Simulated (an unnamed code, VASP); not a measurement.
# Two plane-wave programs on ScSbTe3

```
CELL_PARAMETERS angstrom
2.50503 -4.41197 0.00000
2.50503 4.41197 0.00000
0.00000 0.00000 7.85610
ATOMIC_POSITIONS crystal
Sc 0.50000 0.50000 0.50000
Sb 0.50000 0.50000 0.00000
Te 0.00000 0.50000 0.00000
Te 0.50000 0.00000 0.00000
Te 0.00000 0.00000 0.00000
```

Alike in both runs: task relaxation of cell and atoms; functional PBE; k mesh 4 × 4 × 2; occupations gaussian, width 0.1 eV; no spin polarisation.

|  | VASP | unnamed code |
| --- | --- | --- |
| version | VASP 6.6.1 | unnamed code |
| potentials or method | VASP PAW PBE potentials, release 64 (Sc_sv, Sb, Te), cutoff 600 eV | scalar-relativistic, plane waves, PAW |
| valence electrons in the cell | 34 | 74 |

The unnamed code gave:

| Property | Result |
| --- | --- |
| gap on the k mesh at the Fermi level, each at its own relaxed structure (eV) | none |
| relaxed volume (Å³/atom) | 40.74 |
| relaxed length of the cell vector where the two differ most in proportion (Å) | 6.791 |

Task: Estimate VASP's values.

Result: gap on the k mesh at the Fermi level, each at its own relaxed structure (eV): none; relaxed volume (Å³/atom): 40.63; relaxed length of the cell vector where the two differ most in proportion (Å): 6.780.

A gap of «none» marks a metal or a gap that the smearing closes. VASP's potentials hold 34 valence electrons a cell and the unnamed code's 74, so a difference there can come from the potentials and not from the codes.

The k mesh is coarse, so the values compare programs but aren't converged. Spin-orbit coupling is off throughout. Noted on VASP's run: the volume moved by over 15 %.

How long it took:

- unnamed code: 147 s of wall time on 1 thread of an Intel Xeon Platinum 8488C (Sapphire Rapids), started by `dft run input.yaml --threads 1 --pin off --max-ram 2560MiB --backend cpu --events-out ev --progress --plain --runs-dir out`.

Each run was timed once on a host shared with other jobs, which can slow it. The unnamed code's time covers its whole relaxation, of 19 steps. The unnamed code was a development build.
